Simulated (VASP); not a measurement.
Cr:

```
Cr
1.0
    -1.40000    1.40000    1.40000
     1.40000   -1.40000    1.40000
     1.40000    1.40000   -1.40000
Cr
1
Direct
  0.00000 0.00000 0.00000
```

| Quantity | Value |
| --- | --- |
| Program | VASP 6.6.1 |
| Task | relaxation of cell and atoms |
| Functional | PBE |
| Dispersion | D3(BJ) |
| Potentials or basis | VASP PAW PBE potentials, release 64 (Cr_pv) |
| Cutoff | 500 eV |
| k mesh | 20 × 20 × 20 |
| Occupations | gaussian, width 0.1 eV |
| Spin | no spin polarisation |

At the start: pressure 6.0 GPa; volume 10.98 Å³/atom.

Problem. Where does the relaxation end?

Solution. Over 15 steps the energy falls by 4.2 meV/atom and the volume is 11.20 Å³/atom (+2.1 %); space group Im-3m (No. 229, to 0.1 Å) before and after.

Step by step:
```csv
step,energy change (eV),largest force (eV/Å),pressure (GPa),volume (Å³)
1,0.0000,0.0000,6.04,10.98
2,0.0102,0.0000,-10.07,11.65
3,-0.0042,0.0000,-0.07,11.21
4,-0.0042,0.0000,0.05,11.20
5,-0.0042,0.0000,0.05,11.20
6,-0.0042,0.0000,0.05,11.20
7,-0.0042,0.0000,0.05,11.20
8,-0.0042,0.0000,0.05,11.20
9,-0.0042,0.0000,0.05,11.20
10,-0.0042,0.0000,0.04,11.20
11,-0.0042,0.0000,0.04,11.20
12,-0.0042,0.0000,0.04,11.20
13,-0.0042,0.0000,0.04,11.20
14,-0.0042,0.0000,0.04,11.20
15,-0.0042,0.0000,0.02,11.20
```

Final structure:
```
Cr
1.0
    -1.40959    1.40959    1.40959
     1.40959   -1.40959    1.40959
     1.40959    1.40959   -1.40959
Cr
1
Direct
  0.00000 0.00000 0.00000
```

Caveat: the run has no spin polarisation.

The PBE+D3(BJ) cell relaxation behind this took 3.5 min of wall time on one MPI rank of Intel Xeon 8481C. Launch command: `mpirun -np 1 vasp_std > vasp.out`. The host was shared, so the time is rough.
